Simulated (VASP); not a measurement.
Input of a VASP 6.6.1 run:

INCAR

```
ALGO = Normal
EDIFF = 1E-6
ENCUT = 520
GGA = CA
GGA_COMPAT = False
ISIF = 2
ISMEAR = -1
LASPH = True
LCHARG = False
LREAL = False
LWAVE = False
NBANDS = 81
NELECT = 128.0
NELM = 120
PREC = Accurate
SIGMA = 0.01
```

KPOINTS

```
Automatic mesh
0
Gamma
  1 1 1
  0.25 0.25 0.25
```

Contents of POSCAR:

```
Si8CO15
1.0
    0.0000000000      5.0813926894      7.0944098913
    5.0813926894      0.0000000000      7.0944098913
    5.0813926894      5.0813926894      0.0000000000
Si O C
8 15 1
Direct
    0.2375208183      0.2537741112      0.4637793291
    0.7375761746      0.7581419273      0.9518041458
    0.0792125360      0.6685795630      0.1238856073
    0.5863474596      0.1690102187      0.6174853425
    0.4272173574      0.8234498500      0.3840160561
    0.9062819563      0.3294063584      0.8848457181
    0.0048954226      0.0042304037      0.2881532636
    0.5177851566      0.4916903642      0.7825695497
    0.0719120149      0.2433606502      0.6738510259
    0.5327623571      0.8051629145      0.1279569708
    0.5088022268      0.3023153592      0.7790444516
    0.9939361423      0.8445124523      0.2407896974
    0.3935234693      0.2667858718      0.5173856928
    0.8960281485      0.7634795997      1.0109548342
    0.1920197290      0.8807925568      0.4041110135
    0.6983984433      0.3445693371      0.9371906672
    0.0364517615      0.1512101923      0.0703179076
    0.3587222834      0.0645988249      0.3536737718
    0.8719869407      0.5358254390      0.8873047739
    0.2935909016      0.6105796200      0.9613183904
    0.7790389772      0.1543057144      0.4296920969
    0.1074859135      0.4680988557      0.3026774273
    0.6696558662      0.9307601977      0.7383080086
    0.5809559805      0.6275803801      0.5581852311
```

Potentials or basis: VASP PAW LDA potentials, release 64 (Si, O, C).

Launch:

```console
$ cat potpaw_LDA.64/Si/POTCAR potpaw_LDA.64/O/POTCAR potpaw_LDA.64/C/POTCAR > POTCAR
$ mpirun -np 1 vasp_std > vasp.out
```

Estimate the largest force.

0.403 eV/Å.

Forces on the atoms (eV/Å):
```
Si   0.016 -0.073 -0.008
Si  -0.064 -0.018  0.031
Si   0.066 -0.009 -0.052
Si  -0.031 -0.025 -0.022
Si  -0.041 -0.261  0.103
Si  -0.035  0.095  0.040
Si   0.015 -0.040  0.006
Si   0.081  0.195 -0.191
O    0.173  0.020  0.250
O    0.090  0.234  0.218
O   -0.180 -0.093  0.274
O   -0.138  0.036  0.206
O   -0.115  0.145 -0.196
O   -0.082  0.124 -0.197
O   -0.097 -0.197  0.280
O   -0.106 -0.191  0.314
O    0.102 -0.212 -0.327
O    0.164  0.084 -0.236
O    0.138 -0.078 -0.196
O   -0.130  0.002 -0.170
O   -0.176  0.131 -0.267
O   -0.038  0.135  0.232
O    0.282  0.141  0.144
C    0.108 -0.141 -0.239
```

Caveat: the cell carries a net charge on a neutralising background, which shifts energy and pressure.

Timing: the LDA single point behind this (24 atoms in its input) took 3.8 min of wall time on one MPI rank of Intel Xeon (Emerald Rapids). The host was shared with other jobs, which can slow a run.
